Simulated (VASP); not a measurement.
ScRu4, 15 atoms in the cell. The structure is monoclinic, space group C2/m (No. 12). Conventional cell: a = 5.043 Å, b = 8.760 Å, c = 10.635 Å, α = 90.00°, β = 100.00°, γ = 90.00°. Ru (site symmetry m) has 8 Ru at 2.52 to 2.64 Å and 4 Sc at 3.00 to 3.28 Å within 3.3 Å. Ru (site symmetry 1) has 8 Ru at 2.52 to 2.61 Å and 4 Sc at 3.00 to 3.28 Å within 3.3 Å. Ru (site symmetry 2) has 9 Ru at 2.54 to 2.92 Å and 3 Sc at 2.91 to 2.92 Å within 3.3 Å. Ru (site symmetry 1) has 8 Ru at 2.52 to 2.98 Å and 4 Sc at 2.94 to 3.00 Å within 3.3 Å. Within 3.9 Å of Sc (site symmetry m) lie 14 Ru at 2.94 to 3.02 Å and 2 Sc at 3.53 to 3.72 Å. Within 3.8 Å of Sc (site symmetry 2/m) lie 18 Ru at 2.91 to 3.28 Å and 2 Sc at 3.72 Å. 

```yaml
Program: VASP 6.6.1
Task: single point
Functional: PBE
Potentials_or_basis: VASP PAW PBE potentials, release 64 (Ru_pv, Sc_sv)
Cutoff: 520 eV
k_mesh: 6 × 6 × 3
Occupations: gaussian, width 0.011 eV
Spin: no spin polarisation
Dipole_correction: no
Further_INCAR_settings: LREAL = Auto; ALGO = Normal; EDIFF = 1e-06; NBANDS = 114
```

Potentials or basis: VASP PAW PBE potentials, release 64 (Ru_pv, Sc_sv).

The run is started by

```bash
$ cat potpaw_PBE.64/Ru_pv/POTCAR potpaw_PBE.64/Sc_sv/POTCAR > POTCAR
$ mpirun -np 2 vasp_std > vasp.out
```

Hardware: 2 MPI ranks on Intel(R) Xeon(R) 6975P-C (Granite Rapids) (shared host).

Q: How long does it take, and how much memory?

A: Run time: 14 min on 2 MPI ranks on Intel(R) Xeon(R) 6975P-C (Granite Rapids) (shared host), peak memory 0.69 GiB a rank. Counts: scf iterations 20, k points 34.
